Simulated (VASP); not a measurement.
Set up this calculation in VASP 6.6.1, as the native input.

```
Task                   : single point
Functional             : PBE
Potentials or basis    : VASP PAW PBE potentials, release 64 (Si, Ge_d)
Cutoff                 : 520 eV
k mesh                 : 6 × 6 × 2
Occupations            : gaussian, width 0.1 eV
Spin                   : no spin polarisation
Dipole correction      : no
Further INCAR settings : ALGO = Normal; EDIFF = 1e-06; NBANDS = 31
```

The structure of SiGe3 lies in POSCAR:

```
SiGe3
1.0
    2.9631237800      0.0000000000      0.0000000000
   -1.4815618900      2.5661404700      0.0000000000
    0.0000000000      0.0000000000      9.6069372300
Si Ge
1 3
Direct
    0.3333333300      0.6666666700      0.0000000000
    0.6666666700      0.3333333300      0.2500000000
    0.6666666700      0.3333333300      0.7500000000
    0.3333333300      0.6666666700      0.5000000000
```

The input as run:

INCAR

```
SYSTEM = SiGe3
PREC = Accurate ; ENCUT = 520
EDIFF = 1E-6 ; ISMEAR = 0
SIGMA = 0.1 ; LREAL = .FALSE.
LASPH = .TRUE. ; NELM = 80
ALGO = Normal ; ISIF = 2
LWAVE = .FALSE. ; LCHARG = .TRUE.
GGA = PE ; LELF = .TRUE.
LVHAR = .TRUE. ; NBANDS = 31
```

KPOINTS

```
Automatic mesh
0
G
  6 6 2
  0 0 0
```

Potentials or basis: VASP PAW PBE potentials, release 64 (Si, Ge_d).

Command:

```bash
$ cat potpaw_PBE.64/Si/POTCAR potpaw_PBE.64/Ge_d/POTCAR > POTCAR
$ mpirun -np 1 vasp_std > vasp.out
```

It gave:

* Pressure: -0.7 GPa
* Largest force: 0.398 eV/Å
* Band gap on the k mesh: zero (bands 23 and 24 overlap by 9.23 eV)

Caveat: the k points lie up to 0.41 Å⁻¹ apart, too coarse for converged energies and pressures of a metal.

Wall time 14 s on 1 thread of Intel(R) Xeon(R) 6975P-C (Granite Rapids), on a shared host, peak memory 0.19 GiB.
